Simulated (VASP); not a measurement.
A run of VASP 6.6.1 is set up as follows.

File INCAR:

```
SYSTEM = ZrTi2C3
ALGO = Normal ; EDIFF = 1E-6
ENCUT = 520 ; GGA = PE
ISIF = 2 ; ISMEAR = 0
LASPH = .TRUE. ; LCHARG = .FALSE.
LREAL = .FALSE. ; LWAVE = .FALSE.
NBANDS = 33 ; NELM = 100
PREC = Accurate ; SIGMA = 0.1
```

The input KPOINTS:

```
k-points
0
G
  16 16 16
  0 0 0
```

File POSCAR:

```
ZrTi2C3
1.0
   -1.5208906013      1.5208906013      6.4133585322
    1.5208906013     -1.5208906013      6.4133585322
    1.5208906013      1.5208906013     -6.4133585322
Zr Ti C
1 2 3
Direct
    0.0000000000      0.0000000000      0.0000000000
    0.6695399079      0.6695399079      0.0000000000
    0.3304600921      0.3304600921      0.0000000000
    0.8282899847      0.8282899847      0.0000000000
    0.5000000000      0.5000000000      0.0000000000
    0.1717100153      0.1717100153      0.0000000000
```

Potentials or basis: VASP PAW PBE potentials, release 64 (Zr_sv, Ti_sv, C).

Command:

```console
$ cat potpaw_PBE.64/Zr_sv/POTCAR potpaw_PBE.64/Ti_sv/POTCAR potpaw_PBE.64/C/POTCAR > POTCAR
$ mpirun -np 1 vasp_std > vasp.out
```

What does it give for the largest force?

0.005 eV/Å.

Estimate the pressure.

38.6 GPa.

Estimate the band gap on the k mesh.

zero (bands 24 and 25 overlap by 1.18 eV).

Forces on the atoms (eV/Å):
```
Zr   0.000  0.000  0.000
Ti   0.000  0.000 -0.003
Ti   0.000  0.000  0.003
C    0.000  0.000  0.005
C    0.000  0.000  0.000
C    0.000  0.000 -0.005
```

Caveat: the cell stands under pressure.

The PBE single point behind this (6 atoms in its input) took 47 min of wall time on one MPI rank of AMD EPYC 7R43 (Zen 3). The host was shared with other jobs, which can slow a run.
